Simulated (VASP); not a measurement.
Input of a VASP 6.6.1 run:

Contents of INCAR:

```
SYSTEM = Nb
PREC = Accurate
ENCUT = 520
EDIFF = 1E-6
ISMEAR = -1
SIGMA = 0.08
LREAL = .FALSE.
LASPH = .TRUE.
NELM = 60
ALGO = Normal
ISIF = 2
LWAVE = .FALSE.
LCHARG = .TRUE.
GGA = PE
LELF = .TRUE.
LVHAR = .TRUE.
NBANDS = 26
```

KPOINTS

```
regular mesh
0
G
  9 9 1
  0 0 0
```

File POSCAR:

```
Nb
1.0
    4.6833292383      0.0000000000      0.0000000000
   -2.3416646191      4.0558820946      0.0000000000
    0.0000000000      0.0000000000     17.9120000000
Nb
3
Direct
    0.1666666667      0.3333333333      0.4718290139
    0.5000000000      1.0000000000      0.4999999986
    0.8333333333      0.6666666667      0.5281709873
```

Potentials or basis: VASP PAW PBE potentials, release 64 (Nb_sv).

Run with:

```console
$ cat potpaw_PBE.64/Nb_sv/POTCAR > POTCAR
$ mpirun -np 1 vasp_std > vasp.out
```

Estimate the largest force.

0.011 eV/Å.

Forces on the atoms (eV/Å):
```
Nb   0.000  0.000  0.011
Nb   0.000  0.000  0.000
Nb   0.000  0.000 -0.011
```

Timing: the PBE single point behind this (3 atoms in its input) took 1.7 min of wall time on one MPI rank of Intel Xeon 6975P-C (Granite Rapids). The host was shared, so the time is rough.
